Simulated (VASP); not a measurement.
# Zr8Zn8HO in VASP: single point with PBEsol

Aim: the single point of Zr8Zn8HO with PBEsol.

Everything below comes from runs of VASP 6.6.1. Logs are shortened: lines on timing, memory, paths and dates and some standing lists are left out, and cuts for length are marked.

**1. The cell of the first run**

The cell holds a slab with vacuum, 18 atoms: a = 6.672 Å, b = 6.672 Å, c = 16.004 Å, α = 90.00°, β = 90.00°, γ = 90.00°.

**2. Single point, PBEsol**

INCAR

```
  PREC = Accurate
  ENCUT = 520
  EDIFF = 1E-6
  ISMEAR = -1
  SIGMA = 0.15
  LREAL = Auto
  LASPH = T
  NELM = 100
  ALGO = Normal
  ISIF = 2
  LWAVE = F
  LCHARG = F
  GGA = PS
  NBANDS = 114
```

KPOINTS

```
regular mesh
0
Gamma
  3 3 1
```

POSCAR

```
Zr8Zn8HO
1.0
    6.6720000000      0.0000000000      0.0000000000
    0.0000000000      6.6720000000      0.0000000000
    0.0000000000      0.0000000000     16.0040000000
Zr Zn O H
8 8 1 1
Direct
    0.2507421579      0.2494445189      0.1567498404
    0.2349898888      0.2539259444      0.3763315295
    0.2524301518      0.7505619410      0.1619854940
    0.2579279639      0.7491413722      0.3532199717
    0.7493084182      0.2494527696      0.1567530572
    0.7650220758      0.2539303385      0.3763240838
    0.7474755836      0.7505496617      0.1619958292
    0.7422740682      0.7491486138      0.3532343343
    0.0000000000      0.0000000000      0.0624844000
    0.0000394487      0.0171354510      0.2678508576
    0.0000000000      0.5000000000      0.0624844000
    0.0000345230      0.4851384796      0.2660634398
    0.5000000000      0.0000000000      0.0624844000
    0.5000207112      0.0304682636      0.2693319049
    0.5000000000      0.5000000000      0.0624844000
    0.5000221145      0.4716777122      0.2675523997
   -0.0000057126      0.2472074940      0.4682132742
    0.0000017872      0.3259738429      0.5194167896
```

Potentials or basis: VASP PAW PBE potentials, release 64 (Zr_sv, Zn, O, H).

Started as:

```sh
$ cat potpaw_PBE.64/Zr_sv/POTCAR potpaw_PBE.64/Zn/POTCAR potpaw_PBE.64/O/POTCAR potpaw_PBE.64/H/POTCAR > POTCAR
$ mpirun -np 1 vasp_std > vasp.out
```

OUTCAR:

```text
PREC = Accurate
   ENCUT = 520
   EDIFF = 1E-6
   ISMEAR = -1
   LREAL = Auto
   LASPH = T
   NELM = 100
   ISIF = 2
   GGA = PS

 ion  position               nearest neighbor table
   1  0.251  0.249  0.157-  13 2.79  15 2.80   9 2.80  11 2.81  16 2.85  14 2.85  12 2.89  10 2.89
                             5 3.33   3 3.33   3 3.34   5 3.35   2 3.52
   2  0.235  0.254  0.376-  17 2.15  12 2.82  10 2.82  16 2.88  14 2.88   6 3.14   4 3.33   4 3.39
                             1 3.52   6 3.54
   3  0.252  0.751  0.162-  13 2.83  15 2.84   9 2.85  11 2.86  12 2.96  10 2.98  16 3.01  14 3.03
                             4 3.06   7 3.30   1 3.33   1 3.34   7 3.37
   4  0.258  0.749  0.353-  16 2.81  14 2.82  12 2.83  10 2.83   3 3.06   8 3.23   2 3.33   2 3.39
                             8 3.44
   5  0.749  0.249  0.157-  13 2.80  15 2.80   9 2.80  11 2.81  16 2.85  14 2.85  12 2.89  10 2.89
                             1 3.33   7 3.33   7 3.34   1 3.35   6 3.52
   6  0.765  0.254  0.376-  17 2.15  12 2.82  10 2.82  16 2.88  14 2.88   2 3.14   8 3.33   8 3.39
                             5 3.52   2 3.54
   7  0.747  0.751  0.162-  13 2.83  15 2.84   9 2.85  11 2.86  12 2.96  10 2.98  16 3.01  14 3.03
                             8 3.06   3 3.30   5 3.33   5 3.34   3 3.37
   8  0.742  0.749  0.353-  16 2.81  14 2.82  12 2.83  10 2.83   7 3.06   4 3.23   6 3.33   6 3.39
                             4 3.44
   9  0.000  0.000  0.062-   5 2.80   1 2.80   3 2.85   7 2.85
  10  0.000  0.017  0.268-   2 2.82   6 2.82   8 2.83   4 2.83   1 2.89   5 2.89   3 2.98   7 2.98

  11  0.000  0.500  0.062-   5 2.81   1 2.81   3 2.86   7 2.86
  12  0.000  0.485  0.266-   2 2.82   6 2.82   8 2.83   4 2.83   1 2.89   5 2.89   3 2.96   7 2.96

  13  0.500  0.000  0.062-   1 2.79   5 2.80   7 2.83   3 2.83
  14  0.500  0.030  0.269-   4 2.82   8 2.82   1 2.85   5 2.85   6 2.88   2 2.88  16 2.94   7 3.03
                             3 3.03
  15  0.500  0.500  0.062-   1 2.80   5 2.80   7 2.84   3 2.84
  16  0.500  0.472  0.268-   4 2.81   8 2.81   5 2.85   1 2.85   6 2.88   2 2.88  14 2.94   7 3.01
                             3 3.01
  17  1.000  0.247  0.468-  18 0.97   6 2.15   2 2.15
  18  0.000  0.326  0.519-  17 0.97

  LATTYP: Found a simple tetragonal cell.
 ALAT       =     6.6720000000
 C/A-ratio  =     2.3986810552

  Lattice vectors:

 A1 = (   6.6720000000,   0.0000000000,   0.0000000000)
 A2 = (   0.0000000000,   6.6720000000,   0.0000000000)
 A3 = (   0.0000000000,   0.0000000000,  16.0040000000)

Analysis of symmetry for initial positions (statically):
=====================================================================
 Subroutine PRICEL returns:
 Original cell was already a primitive cell.

 Routine SETGRP: Setting up the symmetry group for a
 simple tetragonal supercell.

 Subroutine GETGRP returns: Found  1 space group operations
 (whereof  1 operations were pure point group operations)
 out of a pool of 16 trial point group operations.

The static configuration has the point symmetry C_1 .

Analysis of symmetry for dynamics (positions and initial velocities):
=====================================================================
 Subroutine PRICEL returns:
 Original cell was already a primitive cell.

 Routine SETGRP: Setting up the symmetry group for a
 simple tetragonal supercell.

 Subroutine GETGRP returns: Found  1 space group operations
 (whereof  1 operations were pure point group operations)
 out of a pool of 16 trial point group operations.

The dynamic configuration has the point symmetry C_1 .

 Subroutine INISYM returns: Found  1 space group operations
 (whereof  1 operations are pure point group operations),
 and found     1 'primitive' translations

----------------------------------------------------------------------------------------

                                     Primitive cell

  volume of cell :     712.4274

  direct lattice vectors                    reciprocal lattice vectors
     6.672000000  0.000000000  0.000000000     0.149880096  0.000000000  0.000000000
     0.000000000  6.672000000  0.000000000     0.000000000  0.149880096  0.000000000
     0.000000000  0.000000000 16.004000000     0.000000000  0.000000000  0.062484379

  length of vectors
     6.672000000  6.672000000 16.004000000     0.149880096  0.149880096  0.062484379

  position of ions in fractional coordinates (direct lattice)
     0.250742158  0.249444519  0.156749840
     0.234989889  0.253925944  0.376331529
     0.252430152  0.750561941  0.161985494
     0.257927964  0.749141372  0.353219972
     0.749308418  0.249452770  0.156753057
     0.765022076  0.253930338  0.376324084
[... 10 lines left out ...]
     0.999994287  0.247207494  0.468213274
     0.000001787  0.325973843  0.519416790

  ion indices of the primitive-cell ions
   primitive index   ion index
                 1           1
                 2           2
                 3           3
                 4           4
                 5           5
                 6           6
[... 10 lines left out ...]
                17          17
                18          18

----------------------------------------------------------------------------------------

 KPOINTS: regular mesh

Automatic generation of k-mesh.
 Grid dimensions read from file:
 generate k-points for:    3    3    1

 Generating k-lattice:

  Cartesian coordinates                     Fractional coordinates (reciprocal lattice)
     0.049960032  0.000000000  0.000000000     0.333333333  0.000000000  0.000000000
     0.000000000  0.049960032  0.000000000     0.000000000  0.333333333  0.000000000
     0.000000000  0.000000000  0.062484379     0.000000000  0.000000000  1.000000000

  Length of vectors
     0.049960032  0.049960032  0.062484379

  Shift w.r.t. Gamma in fractional coordinates (k-lattice)
     0.000000000  0.000000000  0.000000000

 Subroutine IBZKPT returns following result:
 ===========================================

 Found      5 irreducible k-points:

 Following reciprocal coordinates:
            Coordinates               Weight
  0.000000  0.000000  0.000000      1.000000
  0.333333  0.000000  0.000000      2.000000
  0.000000  0.333333  0.000000      2.000000
  0.333333  0.333333  0.000000      2.000000
 -0.333333  0.333333  0.000000      2.000000
   k-points           NKPTS =      5   k-points in BZ     NKDIM =      5   number of bands    NBANDS=    114
   number of dos      NEDOS =    301   number of ions     NIONS =     18
   total plane-waves  NPLWV = 300000
   dimension x,y,z NGX =    50 NGY =   50 NGZ =  120
   dimension x,y,z NGXF=   100 NGYF=  100 NGZF=  240
   ions per type =               8   8   1   1
   NGX,Y,Z   is equivalent  to a cutoff of  12.46, 12.46, 12.47 a.u.
   NGXF,Y,Z  is equivalent  to a cutoff of  24.92, 24.92, 24.93 a.u.
 SYSTEM =  unknown system
   PREC   = accura    normal or accurate (medium, high low for compatibility)
   ISTART =      0    job   : 0-new  1-cont  2-samecut
   ICHARG =      2    charge: 1-file 2-atom 10-const
   ISPIN  =      1    spin polarized calculation?
   LNONCOLLINEAR =      F non collinear calculations
   LSORBIT =      F    spin-orbit coupling
   LASPH  =      T    aspherical Exc in radial PAW
   ENCUT  =  520.0 eV  38.22 Ry    6.18 a.u.  12.41 12.41 29.76*2*pi/ulx,y,z
   NELM   =    100;   NELMIN=  2; NELMDL= -5     # of ELM steps
   EDIFF  = 0.1E-05   stopping-criterion for ELM
   LREAL  =      T    real-space projection
   EDIFFG = 0.1E-04   stopping-criterion for IOM
   NSW    =      0    number of steps for IOM
   IBRION =     -1    ionic relax: 0-MD 1-quasi-New 2-CG
   NFREE  =      0    steps in history (QN), initial steepest desc. (CG)
   ISIF   =      2    stress and relaxation
   ISYM   =      2    0-nonsym 1-usesym 2-fastsym
   POTIM  = 0.5000    time-step for ionic-motion
   TEBEG  =    0.0;   TEEND  =   0.0 temperature during run
   PSTRESS=    0.0 pullay stress
   NELECT =     199.0000    total number of electrons
   NUPDOWN=      -1.0000    fix difference up-down
   EMIN   =  10.00;   EMAX   =-10.00  energy-range for DOS
   EFERMI =   0.00;   METHOD = LEGACY
   ISMEAR =    -1;   SIGMA  =   0.15  broadening in eV -4-tet -1-fermi 0-gaus
   EFERMI_NEDOS =   21; number of points for ismear=-14 and -15
   IALGO  =     38    algorithm
   IMIX   =      4    mixing-type and parameters
     AMIX     =   0.40;   BMIX     =  1.00
     AMIX_MAG =   1.60;   BMIX_MAG =  1.00
  volume/ion in A,a.u.               =      39.58       267.09
  Fermi-wavevector in a.u.,A,eV,Ry     =   1.070152  2.022295 15.581749  1.145226
  Thomas-Fermi vector in A             =   2.205854
   LORBIT       =      0    0 simple, 1 ext, 2 COOP (PROOUT), +10 PAW based schemes
   GGA     = PS    functional components
   LHFCALC =     F    Hartree Fock is set to
   AEXX    =    0.0000 exact exchange contribution
   IVDW    =     0    specifies the selected vdW correction
   LEPSILON=     F    determine dielectric tensor
   LRPA    =     F    only Hartree local field effects (RPA)
 non-spin polarized calculation
  energy-cutoff  :      520.00
  volume of cell :      712.43
 maximum number of plane-waves:     19235
 NGX is ok and might be reduce to    50
   NGX = 25   NGY = 25   NGZ = 59

 number of electron     199.0000199 magnetization

 Free energy of the ion-electron system (eV)
  ---------------------------------------------------
  ext. energy  EPLUGINS =         0.00000000
  ---------------------------------------------------
  free energy    TOTEN  =       -92.96642491 eV

  energy without entropy =      -91.58819126  energy(sigma->0) =      -92.27730808

 E-fermi :   0.8155     XC(G=0):  -6.1881

 val. band max:        0.8045836569   @ k =   0.3333   0.3333   0.0000
 cond. band min:       0.8281110190   @ k =   0.3333   0.0000   0.0000
 fundamental gap:      0.0235273621
 Fermi energy:         0.8155359631

 k-point     1 :       0.0000    0.0000    0.0000
  band No.  band energies     occupation
      1     -48.4767      2.00000
      2     -48.4365      2.00000
      3     -48.2069      2.00000
      4     -48.1762      2.00000
      5     -47.8689      2.00000
      6     -47.8390      2.00000
[... 103 lines left out ...]
    110       2.1814      0.00022
    111       2.2387      0.00015
[... 454 lines left out ...]
    110       2.0763      0.00045
    111       2.1896      0.00021
 [bands above 111 left out]

------------------------ aborting loop because EDIFF is reached ----------------------------------------

  FORCE on cell =-STRESS in cart. coord.  units (eV):
  Direction    XX          YY          ZZ          XY          YZ          ZX
  --------------------------------------------------------------------------------------
  -------------------------------------------------------------------------------------
  Total      -15.8922122    -14.8483965      0.2377257      0.0001444      0.0675726     -0.0005391
  in kB      -35.7399812    -33.3925450      0.5346212      0.0003248      0.1519639     -0.0012125
  external PRESSURE =     -22.8659683 kB  Pullay stress =       0.0000000 kB

 VOLUME and BASIS-vectors are now :
 -----------------------------------------------------------------------------
  energy-cutoff  :      520.00
  volume of cell :      712.43
      direct lattice vectors                 reciprocal lattice vectors
     6.672000000  0.000000000  0.000000000     0.149880096  0.000000000  0.000000000
     0.000000000  6.672000000  0.000000000     0.000000000  0.149880096  0.000000000
     0.000000000  0.000000000 16.004000000     0.000000000  0.000000000  0.062484379

 POSITION                                       TOTAL-FORCE (eV/Angst)
 -----------------------------------------------------------------------------------
      1.67295      1.66429      2.50862         0.000427     -0.000945     -0.001030
      1.56785      1.69419      6.02281         0.015606     -0.001041     -0.000753
      1.68421      5.00775      2.59242         0.002896      0.000909     -0.004430
      1.72090      4.99827      5.65293        -0.001371     -0.003104      0.019810
      4.99939      1.66435      2.50868        -0.000607     -0.001799     -0.001227
      5.10423      1.69422      6.02269        -0.015585     -0.001115     -0.000777
[... 10 lines left out ...]
      6.67196      1.64937      7.49329         0.000324     -0.042621     -0.075700
      0.00001      2.17490      8.31275        -0.000090      0.052290      0.105420
 -----------------------------------------------------------------------------------
    total drift:                               -0.000196     -0.001805     -0.003009

  FREE ENERGIE OF THE ION-ELECTRON SYSTEM (eV)
  ---------------------------------------------------
  free  energy   TOTEN  =       -92.9664249076 eV

  energy  without entropy=      -91.5881912564  energy(sigma->0) =      -92.27730808
```

Wall time 14 min (1 thread of AMD EPYC 7R43 (Zen 3), shared host); peak memory 0.74 GiB.

What came out:

- Free energy: -92.9664 eV
- Largest force: 0.123 eV/Å
- Band gap on the k mesh: zero (an odd number of electrons rules out a gap without spin polarisation)

Forces in eV/Å, atoms in the order of the input:
```
Zr   0.000 -0.001 -0.001
Zr   0.016 -0.001 -0.001
Zr   0.003  0.001 -0.004
Zr  -0.001 -0.003  0.020
Zr  -0.001 -0.002 -0.001
Zr  -0.016 -0.001 -0.001
Zr  -0.002  0.002 -0.004
Zr   0.001 -0.003  0.019
Zn   0.000 -0.118  0.017
Zn   0.000  0.001 -0.006
Zn   0.000  0.116  0.040
Zn   0.000  0.000  0.003
Zn   0.000 -0.061 -0.070
Zn   0.000 -0.003 -0.001
Zn   0.000  0.064 -0.037
Zn   0.000  0.000 -0.002
O    0.000 -0.043 -0.076
H    0.000  0.052  0.105
```

Caveat: the PAW data sets were made with another functional, which shifts forces and pressure a little; an odd number of electrons without spin polarisation forces a metal; a magnetic or distorted state may lie lower.
